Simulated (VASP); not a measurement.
V:

```xyz
4
Lattice="1.5119 -4.7960 0.0000 1.5119 4.7960 0.0000 0.0000 0.0000 4.0012" Properties=species:S:1:pos:R:3 pbc="T T T"
V     1.5119    3.8560    3.6411
V     1.5119   -0.9400    2.3607
V     1.5119   -3.8560    0.3601
V     1.5119    0.9400    1.6405
```

```yaml
Program: VASP 6.6.1
Task: relaxation of cell and atoms
Functional: PBEsol
Potentials_or_basis: VASP PAW PBE potentials, release 64 (V_sv)
Cutoff: 600 eV
k_mesh: 6 × 6 × 4
Occupations: gaussian, width 0.1 eV
Spin: no spin polarisation
```

At the start: pressure 24.9 GPa; volume 14.51 Å³/atom.

Problem. Where does the relaxation end?

Solution. Over 15 steps the energy falls by 1892.5 meV/atom and the volume is 13.39 Å³/atom (-7.7 %); space group Cmce (No. 64, to 0.1 Å) before, Fmmm (No. 69, to 0.1 Å).

The path:
| step | energy change (eV) | largest force (eV/Å) | pressure (GPa) | volume (Å³) |
| --- | --- | --- | --- | --- |
| 1 | 0.0000 | 6.4845 | 24.88 | 58.03 |
| 2 | -3.2599 | 0.9373 | -28.21 | 79.05 |
| 3 | -3.7835 | 2.0310 | -20.20 | 72.60 |
| 4 | -6.9103 | 1.2191 | -16.43 | 59.74 |
| 5 | -7.3900 | 0.9584 | 3.38 | 53.04 |
| 6 | -7.4505 | 0.3980 | -5.41 | 55.14 |
| 7 | -7.4593 | 0.4487 | -3.58 | 54.64 |
| 8 | -7.5375 | 0.1220 | 2.72 | 52.58 |
| 9 | -7.5375 | 0.1207 | 2.60 | 52.61 |
| 10 | -7.5625 | 0.2363 | -0.75 | 53.56 |
| 11 | -7.5625 | 0.2347 | -0.70 | 53.55 |
| 12 | -7.5690 | 0.0695 | 0.46 | 53.33 |
| 13 | -7.5690 | 0.0747 | 0.39 | 53.34 |
| 14 | -7.5699 | 0.0074 | -0.38 | 53.58 |
| 15 | -7.5699 | 0.0172 | -0.27 | 53.55 |

Final structure:
```
CELL_PARAMETERS angstrom
1.41754 -4.42977 0.00000
1.41754 4.42977 0.00000
0.00000 0.00000 4.26377
ATOMIC_POSITIONS crystal
V 0.13568 0.86432 0.99976
V 0.63568 0.36432 0.50024
V 0.86432 0.13568 0.00024
V 0.36432 0.63568 0.49976
```

Caveat: the k points lie up to 0.39 Å⁻¹ apart in the final cell, too coarse for converged energies and pressures of a metal; the PAW data sets were made with another functional, which shifts forces and pressure a little.

The PBEsol cell relaxation behind this (4 atoms in its input) took 11 min on one MPI rank of Intel Xeon Platinum 8559C (Emerald Rapids). Command: `mpirun -np 1 vasp_std > vasp.out`. The host was shared, so the time is rough.
